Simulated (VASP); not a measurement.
# HfO2 (R-3m) in VASP: single point with HSE06

Aim: the single point of HfO2 with HSE06.

Everything below comes from runs of VASP 6.6.1. Logs are shortened: lines on timing, memory, paths and dates and some standing lists are left out, and cuts for length are marked.

## 1. The cell of the first run

Symmetry: R-3m, No. 166, trigonal system. Conventional cell: a = 3.684 Å, b = 3.684 Å, c = 8.466 Å, α = 90.00°, β = 90.00°, γ = 120.00°. Within 2.8 Å of Hf (site symmetry -3m) lie 8 O at 2.15 to 2.23 Å. Within 2.8 Å of O (site symmetry 3m) lie 4 Hf at 2.15 to 2.23 Å and 6 O at 2.52 to 2.58 Å.

## 2. Single point, HSE06 (epitaxial 111 strain +3.0%)

POSCAR

```
HfO2
1.0
   -0.1074594432      2.4975983457      2.4975983457
    2.4975983457     -0.1074594432      2.4975983457
    2.4975983457      2.4975983457     -0.1074594432
Hf O
1 2
Direct
    0.0000000000      0.0000000000      0.0000000000
    0.2534207822      0.2534207822      0.2534207822
    0.7465792178      0.7465792178      0.7465792178
```

INCAR.step1

```
  PREC = Accurate
  ENCUT = 520
  EDIFF = 1E-5
  ISMEAR = 0
  SIGMA = 0.01
  LREAL = False
  LASPH = True
  NELM = 60
  ALGO = Normal
  ISIF = 2
  LWAVE = True
  LCHARG = False
  GGA = PE
  NBANDS = 18
  KPAR = 4
```

INCAR.step2

```
  PREC = Accurate
  ENCUT = 520
  EDIFF = 1E-7
  ISMEAR = 0
  SIGMA = 0.01
  LREAL = False
  LASPH = True
  NELM = 60
  ALGO = Normal
  ISIF = 2
  LWAVE = False
  LCHARG = False
  GGA = PE
  LHFCALC = True
  HFSCREEN = 0.2079
  PRECFOCK = Normal
  ISTART = 1
  NBANDS = 18
  KPAR = 4
```

KPOINTS

```
Automatic mesh
0
Gamma
  6 6 6
```

Potentials or basis: VASP PAW PBE potentials, release 64 (Hf_pv, O).

Started as:

```sh
$ cat potpaw_PBE.64/Hf_pv/POTCAR potpaw_PBE.64/O/POTCAR > POTCAR
$ cp INCAR.step1 INCAR
$ mpirun -np 4 vasp_std > vasp.out
$ cp INCAR.step2 INCAR
$ mpirun -np 4 vasp_std > vasp.out
```

OUTCAR:

```text
PREC = Accurate
   ENCUT = 520
   EDIFF = 1E-7
   ISMEAR = 0
   LREAL = False
   LASPH = True
   NELM = 60
   ISIF = 2
   GGA = PE
   LHFCALC = True
   HFSCREEN = 0.2079
   PRECFOCK = Normal
   ISTART = 1

 ion  position               nearest neighbor table
   1  0.000  0.000  0.000-   2 2.15   3 2.15   3 2.23   2 2.23   3 2.23   3 2.23   2 2.23   2 2.23

   2  0.253  0.253  0.253-   1 2.15   1 2.23   1 2.23   1 2.23
   3  0.747  0.747  0.747-   1 2.15   1 2.23   1 2.23   1 2.23

  LATTYP: Found a trigonal (rhomboedric) cell.
 ALAT       =     3.5337717137
 COS(alpha) =     0.4565523144

  Lattice vectors:

 A1 = (  -0.1074594432,   2.4975983457,   2.4975983457)
 A2 = (   2.4975983457,  -0.1074594432,   2.4975983457)
 A3 = (   2.4975983457,   2.4975983457,  -0.1074594432)

Analysis of symmetry for initial positions (statically):
=====================================================================
 Subroutine PRICEL returns:
 Original cell was already a primitive cell.

 Routine SETGRP: Setting up the symmetry group for a
 trigonal (rhombohedral) supercell.

 Subroutine GETGRP returns: Found 12 space group operations
 (whereof 12 operations were pure point group operations)
 out of a pool of 12 trial point group operations.

The static configuration has the point symmetry D_3d.

Analysis of symmetry for dynamics (positions and initial velocities):
=====================================================================
 Subroutine PRICEL returns:
 Original cell was already a primitive cell.

 Routine SETGRP: Setting up the symmetry group for a
 trigonal (rhombohedral) supercell.

 Subroutine GETGRP returns: Found 12 space group operations
 (whereof 12 operations were pure point group operations)
 out of a pool of 12 trial point group operations.

The dynamic configuration has the point symmetry D_3d.

 Subroutine INISYM returns: Found 12 space group operations
 (whereof 12 operations are pure point group operations),
 and found     1 'primitive' translations

----------------------------------------------------------------------------------------

                                     Primitive cell

  volume of cell :      33.1698

  direct lattice vectors                    reciprocal lattice vectors
    -0.107459443  2.497598346  2.497598346    -0.187714546  0.196154098  0.196154098
     2.497598346 -0.107459443  2.497598346     0.196154098 -0.187714546  0.196154098
     2.497598346  2.497598346 -0.107459443     0.196154098  0.196154098 -0.187714546

  length of vectors
     3.533771714  3.533771714  3.533771714     0.334947176  0.334947176  0.334947176

  position of ions in fractional coordinates (direct lattice)
     0.000000000  0.000000000  0.000000000
     0.253420782  0.253420782  0.253420782
     0.746579218  0.746579218  0.746579218

  ion indices of the primitive-cell ions
   primitive index   ion index
                 1           1
                 2           2
                 3           3

----------------------------------------------------------------------------------------

 KPOINTS: Automatic mesh

Automatic generation of k-mesh.
 Grid dimensions read from file:
 generate k-points for:    6    6    6

 Generating k-lattice:

  Cartesian coordinates                     Fractional coordinates (reciprocal lattice)
    -0.031285758  0.032692350  0.032692350     0.166666667  0.000000000  0.000000000
     0.032692350 -0.031285758  0.032692350     0.000000000  0.166666667  0.000000000
     0.032692350  0.032692350 -0.031285758     0.000000000  0.000000000  0.166666667

  Length of vectors
     0.055824529  0.055824529  0.055824529

  Shift w.r.t. Gamma in fractional coordinates (k-lattice)
     0.000000000  0.000000000  0.000000000

 Subroutine IBZKPT returns following result:
 ===========================================

 Found     32 irreducible k-points:

 Following reciprocal coordinates:
            Coordinates               Weight
  0.000000  0.000000  0.000000      1.000000
  0.166667  0.000000  0.000000      6.000000
  0.333333  0.000000  0.000000      6.000000
  0.500000 -0.000000  0.000000      3.000000
  0.166667  0.166667  0.000000      6.000000
  0.333333  0.166667 -0.000000     12.000000
[... 16 lines left out ...]
  0.500000  0.500000  0.166667      6.000000
 -0.333333  0.500000  0.166667     12.000000
 [... further k-points ...]
   k-points           NKPTS =     32   k-points in BZ     NKDIM =    216   number of bands    NBANDS=     18
   number of dos      NEDOS =    301   number of ions     NIONS =      3
   total plane-waves  NPLWV =  21952
   dimension x,y,z NGX =    28 NGY =   28 NGZ =   28
   dimension x,y,z NGXF=    56 NGYF=   56 NGZF=   56
   ions per type =               1   2
   NGX,Y,Z   is equivalent  to a cutoff of  13.17, 13.17, 13.17 a.u.
   NGXF,Y,Z  is equivalent  to a cutoff of  26.35, 26.35, 26.35 a.u.
 SYSTEM =  unknown system
   PREC   = accura    normal or accurate (medium, high low for compatibility)
   ISTART =      1    job   : 0-new  1-cont  2-samecut
   ICHARG =      0    charge: 1-file 2-atom 10-const
   ISPIN  =      1    spin polarized calculation?
   LNONCOLLINEAR =      F non collinear calculations
   LSORBIT =      F    spin-orbit coupling
   LASPH  =      T    aspherical Exc in radial PAW
   ENCUT  =  520.0 eV  38.22 Ry    6.18 a.u.   6.57  6.57  6.57*2*pi/ulx,y,z
   NELM   =     60;   NELMIN=  2; NELMDL=  0     # of ELM steps
   EDIFF  = 0.1E-06   stopping-criterion for ELM
   LREAL  =      F    real-space projection
   EDIFFG = 0.1E-05   stopping-criterion for IOM
   NSW    =      0    number of steps for IOM
   IBRION =     -1    ionic relax: 0-MD 1-quasi-New 2-CG
   NFREE  =      0    steps in history (QN), initial steepest desc. (CG)
   ISIF   =      2    stress and relaxation
   ISYM   =      3    0-nonsym 1-usesym 2-fastsym
   POTIM  = 0.5000    time-step for ionic-motion
   TEBEG  =    0.0;   TEEND  =   0.0 temperature during run
   PSTRESS=    0.0 pullay stress
   NELECT =      22.0000    total number of electrons
   NUPDOWN=      -1.0000    fix difference up-down
   EMIN   =  10.00;   EMAX   =-10.00  energy-range for DOS
   EFERMI =   0.00;   METHOD = LEGACY
   ISMEAR =     0;   SIGMA  =   0.01  broadening in eV -4-tet -1-fermi 0-gaus
   EFERMI_NEDOS =   21; number of points for ismear=-14 and -15
   IALGO  =     38    algorithm
   IMIX   =      1    mixing-type and parameters
     AMIX     =   0.40;   BMIX     =  1.00
     AMIX_MAG =   1.60;   BMIX_MAG =  1.00
  volume/ion in A,a.u.               =      11.06        74.61
  Fermi-wavevector in a.u.,A,eV,Ry     =   1.427693  2.697949 27.732859  2.038308
  Thomas-Fermi vector in A             =   2.547835
   LORBIT       =      0    0 simple, 1 ext, 2 COOP (PROOUT), +10 PAW based schemes
   GGA     = PE    functional components
   LHFCALC =     T    Hartree Fock is set to
   PRECFOCK=normal    Normal, Fast or Accurate (Low or Medium for compatibility)
   ENCUT4O =  -1.0   cutoff for four orbital integrals eV
   NKREDX  =     1    reduce k-point grid by
   NKREDY  =     1    reduce k-point grid by
   NKREDZ  =     1    reduce k-point grid by
   AEXX    =    0.2500 exact exchange contribution
   HFSCREEN=    0.2079 screening length (either q_TF or 0.3 A-1)
   HFSCREENC=   0.2079 screening length for correlation (either q_TF or 0.3 A-1)
   ENCUTFOCK=  -1.0 apply spherical cutoff to Coloumb kernel
   IVDW    =     0    specifies the selected vdW correction
   LEPSILON=     F    determine dielectric tensor
   LRPA    =     F    only Hartree local field effects (RPA)
 non-spin polarized calculation
 Gauss-broadening in eV      SIGMA  =   0.01
  energy-cutoff  :      520.00
  volume of cell :       33.17
 maximum number of plane-waves:       911
 NGX is ok and might be reduce to    28
  NGX = 20; NGY = 20; NGZ = 20

 number of electron      21.9999999 magnetization

 Free energy of the ion-electron system (eV)
  ---------------------------------------------------
  ext. energy  EPLUGINS =         0.00000000
  ---------------------------------------------------
  free energy    TOTEN  =       -36.17938128 eV

  energy without entropy =      -36.17938128  energy(sigma->0) =      -36.17938128

 E-fermi :   3.1515     XC(G=0):  -9.6243

 val. band max:        3.0734820914   @ k =   0.5000   0.5000   0.0000
 cond. band min:       8.3870403213   @ k =   0.5000   0.5000   0.0000
 fundamental gap:      5.3135582299
 Fermi energy:         3.1515425792

 k-point     1 :       0.0000    0.0000    0.0000
  band No.  band energies     occupation
      1     -28.2157      2.00000
      2     -28.2157      2.00000
      3     -28.2116      2.00000
      4     -17.2529      2.00000
      5     -14.1394      2.00000
      6      -2.6445      2.00000
[... 10 lines left out ...]
     17      15.4267      0.00000
     18      18.2258      0.00000

 k-point     2 :       0.1667    0.0000    0.0000
  band No.  band energies     occupation
      1     -28.3391      2.00000
      2     -28.2262      2.00000
      3     -28.2253      2.00000
      4     -16.8985      2.00000
      5     -14.4093      2.00000
      6      -2.3640      2.00000
[... 10 lines left out ...]
     17      14.9250      0.00000
     18      17.9337      0.00000

 k-point     3 :       0.3333    0.0000    0.0000
  band No.  band energies     occupation
      1     -28.5730      2.00000
      2     -28.2509      2.00000
      3     -28.2470      2.00000
      4     -16.2225      2.00000
      5     -14.8184      2.00000
      6      -1.7366      2.00000
[... 10 lines left out ...]
     17      14.4199      0.00000
     18      16.8784      0.00000

 k-point     4 :       0.5000   -0.0000    0.0000
  band No.  band energies     occupation
      1     -28.6837      2.00000
      2     -28.2636      2.00000
      3     -28.2575      2.00000
      4     -15.9652      2.00000
      5     -14.8943      2.00000
      6      -1.4738      2.00000
[... 375 lines left out ...]
      4     -15.6376      2.00000
      5     -15.1097      2.00000
      6      -2.1001      2.00000
[... 10 lines left out ...]
     17      15.5257      0.00000
     18      18.3825      0.00000

 k-point    23 :       0.5000    0.5000    0.1667
  band No.  band energies     occupation
      1     -28.6876      2.00000
      2     -28.3716      2.00000
      3     -28.3476      2.00000
      4     -15.4599      2.00000
      5     -15.0955      2.00000
      6      -3.1309      2.00000
[... 10 lines left out ...]
     17      16.5914      0.00000
     18      18.5605      0.00000

 k-point    24 :      -0.3333    0.5000    0.1667
  band No.  band energies     occupation
      1     -28.6434      2.00000
      2     -28.4391      2.00000
      3     -28.3516      2.00000
      4     -15.3856      2.00000
      5     -15.0869      2.00000
      6      -3.1045      2.00000
[... 10 lines left out ...]
     17      17.8666      0.00000
     18      18.5603      0.00000

 [... further k-points ...]

------------------------ aborting loop because EDIFF is reached ----------------------------------------

  FORCE on cell =-STRESS in cart. coord.  units (eV):
  Direction    XX          YY          ZZ          XY          YZ          ZX
  --------------------------------------------------------------------------------------
  -------------------------------------------------------------------------------------
  Total       -2.2571536     -2.2571536     -2.2571536      0.6033763      0.6033763      0.6033763
  in kB     -109.0257589   -109.0257589   -109.0257589     29.1444774     29.1444774     29.1444774
  external PRESSURE =    -109.0257589 kB  Pullay stress =       0.0000000 kB

 VOLUME and BASIS-vectors are now :
 -----------------------------------------------------------------------------
  energy-cutoff  :      520.00
  volume of cell :       33.17
      direct lattice vectors                 reciprocal lattice vectors
    -0.107459443  2.497598346  2.497598346    -0.187714546  0.196154098  0.196154098
     2.497598346 -0.107459443  2.497598346     0.196154098 -0.187714546  0.196154098
     2.497598346  2.497598346 -0.107459443     0.196154098  0.196154098 -0.187714546

 POSITION                                       TOTAL-FORCE (eV/Angst)
 -----------------------------------------------------------------------------------
      0.00000      0.00000      0.00000         0.000000      0.000000     -0.000000
      1.23865      1.23865      1.23865        -0.038177     -0.038177     -0.038177
      3.64908      3.64908      3.64908         0.038177      0.038177      0.038177
 -----------------------------------------------------------------------------------
    total drift:                                0.000000     -0.000000      0.000000

  FREE ENERGIE OF THE ION-ELECTRON SYSTEM (eV)
  ---------------------------------------------------
  free  energy   TOTEN  =       -36.1793812805 eV

  energy  without entropy=      -36.1793812805  energy(sigma->0) =      -36.17938128
```

Run time: 22 min. Hardware: 4 MPI ranks of Intel Xeon Platinum 8259CL at 2.50GHz (Skylake/Cascade Lake), shared host; peak memory 0.27 GiB.

What came out:

| Item | Value |
| --- | --- |
| Free energy | -36.1794 eV |
| Pressure | -10.9 GPa |
| Largest force | 0.066 eV/Å |
| Band gap on the k mesh | 5.31 eV |

Forces on the atoms (eV/Å):
```
Hf   0.000  0.000  0.000
O   -0.038 -0.038 -0.038
O    0.038  0.038  0.038
```

Stress tensor (GPa, compression positive):
```
-10.90   2.91   2.91
  2.91 -10.90   2.91
  2.91   2.91 -10.90
```

Levels at points of the mesh, in eV from the valence-band top:
```csv
k point,band 7,band 8,band 9,band 10,band 11,band 12,band 13,band 14,band 15,band 16
"(0.00, 0.00, 0.00)",-5.72,-5.50,-0.75,-0.60,-0.60,5.43,5.43,7.26,11.95,11.95
"(0.50, 0.00, 0.00)",-4.45,-3.27,-2.91,-2.18,-1.78,5.87,6.45,8.28,10.65,10.77
"(0.50, 0.50, 0.00)",-3.89,-3.56,-1.84,-1.40,0.00,5.31,7.21,7.97,9.45,10.15
"(0.50, 0.50, 0.50)",-4.56,-3.36,-2.90,-1.96,-1.96,6.34,6.34,9.09,10.79,10.90
```

Caveat: the cell differs from its parent crystal (epitaxial 111 strain +3.0%); the cell stands under tension; the PAW data sets were made with another functional, which shifts forces and pressure a little; spin-orbit coupling is left out, which moves the levels of the heavy elements. A k mesh can miss the band edges.
